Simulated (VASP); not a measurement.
MgO: single point with PBE

Crystal: MgO.

```
Mg O
1.0
     3.00834    0.00000    0.00000
     0.00000    3.00834    0.00000
     0.00000    0.00000    4.25444
Mg O
2 2
Direct
  0.00000 0.00000 0.00000
  0.50000 0.50000 0.50000
  0.50000 0.50000 0.00000
  0.00000 0.00000 0.50000
```

```
Program             : VASP 6.6.1
Task                : single point
Functional          : PBE
Potentials or basis : VASP PAW PBE potentials, release 64 (Mg, O)
Cutoff              : 600 eV
k mesh              : 8 × 8 × 6
Occupations         : gaussian, width 0.02 eV
Spin                : no spin polarisation
```

| Quantity | Value |
| --- | --- |
| Pressure | -1.1 GPa |
| Band gap on the k mesh | 4.44 eV |

Levels at points of the mesh, in eV from the valence-band top:
| k point | band 6 | band 7 | band 8 | band 9 | band 10 | band 11 |
| --- | --- | --- | --- | --- | --- | --- |
| (0.00, 0.00, 0.00) | 0.00 | 0.00 | 0.00 | 4.44 | 9.08 | 9.65 |
| (0.50, 0.00, 0.00) | -1.93 | -0.62 | -0.62 | 9.20 | 9.20 | 11.60 |
| (0.50, 0.50, 0.00) | -1.31 | -1.31 | -1.31 | 9.08 | 9.08 | 9.65 |
| (0.00, 0.00, 0.50) | -0.71 | -0.71 | -0.71 | 7.77 | 7.77 | 11.09 |
| (0.50, 0.00, 0.50) | -0.62 | -0.62 | -0.62 | 7.71 | 7.71 | 12.27 |
| (0.50, 0.50, 0.50) | -2.86 | -1.72 | -1.72 | 11.44 | 11.44 | 11.44 |

Wall time 27 s on 1 thread of Intel Xeon 8481C, on a shared host, peak memory 0.18 GiB.
